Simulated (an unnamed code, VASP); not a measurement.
**HfN: VASP beside the unnamed code**

File POSCAR:

```
HfN
1.0
    0.0000000000      4.5478633498      4.5478633498
    4.5478633498      0.0000000000      4.5478633498
    4.5478633498      4.5478633498      0.0000000000
Hf N
8 8
Direct
    0.0000000000      0.0000000000      0.0000000000
    0.0000000000      0.0000000000      0.5000000000
    0.0000000000      0.5000000000      0.0000000000
    0.0000000000      0.5000000000      0.5000000000
    0.5000000000      0.0000000000      0.0000000000
    0.5000000000      0.0000000000      0.5000000000
    0.5000000000      0.5000000000      0.0000000000
    0.5000000000      0.5000000000      0.5000000000
    0.2500000000      0.2500000000      0.2500000000
    0.2500000000      0.2500000000      0.7500000000
    0.2500000000      0.7500000000      0.2500000000
    0.2500000000      0.7500000000      0.7500000000
    0.7500000000      0.2500000000      0.2500000000
    0.7500000000      0.2500000000      0.7500000000
    0.7500000000      0.7500000000      0.2500000000
    0.7500000000      0.7500000000      0.7500000000
```

File INCAR.step1:

```
SYSTEM = HfN
PREC = Accurate
ENCUT = 520
ISMEAR = 1
SIGMA = 0.1
LREAL = Auto
LASPH = .TRUE.
NELM = 80
NBANDS = 74
GGA = PE
ALGO = Normal
EDIFF = 1E-4
LWAVE = .TRUE.
LCHARG = .FALSE.
```

File INCAR.step2:

```
SYSTEM = HfN
PREC = Accurate
ENCUT = 520
EDIFF = 1E-7
ISMEAR = 1
SIGMA = 0.1
LREAL = Auto
LASPH = .TRUE.
NELM = 80
ALGO = Normal
ISIF = 2
LWAVE = .FALSE.
LCHARG = .FALSE.
METAGGA = R2SCAN
LMIXTAU = .TRUE.
NBANDS = 74
ISTART = 1
```

Contents of KPOINTS:

```
Automatic mesh
0
G
  4 4 4
  0 0 0
```

Input for the unnamed code:

```yaml
crystal:
  lattice:
    - [0.0, 4.5478633498, 4.5478633498]
    - [4.5478633498, 0.0, 4.5478633498]
    - [4.5478633498, 4.5478633498, 0.0]
  atoms:
    - { symbol: Hf, position: [0.0, 0.0, 0.0] }
    - { symbol: "N", position: [0.25, 0.25, 0.25] }
    - { symbol: Hf, position: [0.0, 0.0, 0.5] }
    - { symbol: "N", position: [0.25, 0.25, 0.75] }
    - { symbol: Hf, position: [0.0, 0.5, 0.0] }
    - { symbol: "N", position: [0.25, 0.75, 0.25] }
    - { symbol: Hf, position: [0.0, 0.5, 0.5] }
    - { symbol: "N", position: [0.25, 0.75, 0.75] }
    - { symbol: Hf, position: [0.5, 0.0, 0.0] }
    - { symbol: "N", position: [0.75, 0.25, 0.25] }
    - { symbol: Hf, position: [0.5, 0.0, 0.5] }
    - { symbol: "N", position: [0.75, 0.25, 0.75] }
    - { symbol: Hf, position: [0.5, 0.5, 0.0] }
    - { symbol: "N", position: [0.75, 0.75, 0.25] }
    - { symbol: Hf, position: [0.5, 0.5, 0.5] }
    - { symbol: "N", position: [0.75, 0.75, 0.75] }
basis:
  ecutwfc: 500
  xc_grid: 2
hamiltonian:
  xc: r2scan
  pseudopotentials: { kind: paw, paw: { folder: soft_1 } }
kpoints:
  mp_grid: { grid: [4, 4, 4] }
scf:
  occupations: { method: methfessel_paxton, width: 0.1 }
  max_iter: 120
output:
  forces: true
  stress: true
```

Alike in both runs: task single point; functional r2SCAN; k mesh 4 × 4 × 4; occupations methfessel-paxton of order 1, width 0.1 eV; no spin polarisation.

```csv
,VASP,unnamed code
version,VASP 6.6.1,unnamed code
potentials or method,"VASP PAW PBE potentials, release 64 (Hf_pv, N)",plane-wave PAW DFT
plane-wave cutoff (eV),520,500
valence electrons in the cell,120,248
```

VASP gave:

```
pressure (GPa) : -6.5
```

**Question.** What did the unnamed code give for the same quantities?

**Answer.** Pressure (GPa): -3.8.

VASP's potentials were made for PBE, not for r2SCAN. VASP's potentials hold 120 valence electrons a cell and the unnamed code's 248, so a difference there can come from the potentials and not from the codes.

Spin-orbit coupling is off throughout.

Cost of the runs:

|  | VASP | unnamed code |
| --- | --- | --- |
| wall time | not given | 1.9 s |
| run on | 1 core | 8 threads |
| processor | AMD EPYC 7R13 (Zen 3) | AMD EPYC 9R45 (Zen 5) |
| launch command | `mpirun -np 1 vasp_std > vasp.out` | `dft run input.yaml --threads 8 --pin off --max-ram 18841MiB --backend cpu --events-out ev --progress --plain --runs-dir out` |

Each run was timed once on a host shared with other jobs, which can slow it. A run may also have computed things that aren't shown. The unnamed code was a development build. These times show the scale of the cost.
